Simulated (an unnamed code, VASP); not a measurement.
# One calculation of SnAs2, two programs

```
CELL_PARAMETERS angstrom
2.59497 1.49821 3.36127
-2.59497 1.49821 3.36127
0.00000 -2.99641 3.36127
ATOMIC_POSITIONS crystal
Sn 0.50000 0.50000 0.50000
As 0.86401 0.86401 0.86401
As 0.13599 0.13599 0.13599
```

Alike in both runs: task single point; functional PBE; k mesh 6 × 6 × 6; occupations gaussian, width 0.1 eV; no spin polarisation.

|  | VASP | unnamed code |
| --- | --- | --- |
| version | VASP 6.6.1 | unnamed code |
| potentials or method | VASP PAW PBE potentials, release 64 (Sn_d, As) | scalar-relativistic, plane waves, PAW |
| plane-wave cutoff (eV) | 520 | 420 |
| valence electrons in the cell | 24 | 44 |

The unnamed code gave:

| Property | Result |
| --- | --- |
| gap on the k mesh at the Fermi level (eV) | none |
| pressure (GPa) | -3.2 |
| traceless stress, the component that is largest in VASP (GPa) | -3.33 |
| rms of the force components (eV/Å) | 0.174 |

Question: Which values does VASP return?

Answer: gap on the k mesh at the Fermi level (eV): none; pressure (GPa): -3.2; traceless stress, the component that is largest in VASP (GPa): -3.33; rms of the force components (eV/Å): 0.171.

Atom by atom the forces differ by 0.003 eV/Å (rms over components). A gap of «none» marks a metal or a gap that the smearing closes. The functional is the same, so the differences come from potentials, cutoffs and numerics. VASP's potentials hold 24 valence electrons a cell and the unnamed code's 44, so a difference there can come from the potentials and not from the codes.

How long it took:

- unnamed code: 3.9 s of wall time on 1 thread of an Arm Neoverse V1, started by `dft run input.yaml --threads 1 --pin off --max-ram 2560MiB --backend cpu --events-out ev --progress --plain --runs-dir out`.

Each time is that of a single run on a host shared with other jobs, which can slow it. A time includes anything else that the run computed. The unnamed code was a development build. These times show the scale of the cost.
